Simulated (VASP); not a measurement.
## B3Ru: single point with PBE

The system is B3Ru.

```xyz
4
Lattice="0.0000 2.5525 2.5525 2.5525 0.0000 2.5525 2.5525 2.5525 0.0000" Properties=species:S:1:pos:R:3 pbc="T T T"
B     1.2763    1.2763    1.2763
B     3.8288    3.8288    3.8288
B     2.5525    2.5525    2.5525
Ru    0.0000    0.0000    0.0000
```

| Quantity | Value |
| --- | --- |
| Program | VASP 6.6.1 |
| Task | single point |
| Functional | PBE |
| Potentials or basis | VASP PAW PBE potentials, release 64 (B, Ru_pv) |
| Cutoff | 420 eV |
| k mesh | 16 × 16 × 16 |
| Occupations | gaussian, width 0.1 eV |
| Spin | no spin polarisation |
| Dipole correction | no |
| k mesh for the DOS | 24 × 24 × 24 |
| Occupations for the DOS | tetrahedron |
| Further INCAR settings | ALGO = Normal; EDIFF = 1e-06 |

```
Valence electrons inside the program's atomic spheres : B 1.68, 1.52 (each value once); Ru 13.07
```

Levels at points of the mesh, in eV from the Fermi level:
| k point | band 9 | band 10 | band 11 | band 12 | band 13 | band 14 |
| --- | --- | --- | --- | --- | --- | --- |
| (0.00, 0.00, 0.00) | -2.82 | -1.30 | -1.30 | -1.30 | -0.79 | 3.09 |
| (0.50, 0.00, 0.00) | -2.62 | -2.62 | -1.58 | -0.57 | -0.57 | 3.26 |
| (0.50, 0.50, 0.00) | -2.81 | -2.81 | -1.91 | -1.51 | 2.04 | 4.60 |

It took 79 s on 1 thread of Intel Xeon 8259CL, with other jobs on the host, peak memory 0.26 GiB.

Caveat: an odd number of electrons without spin polarisation forces a metal; a magnetic or distorted state may lie lower.
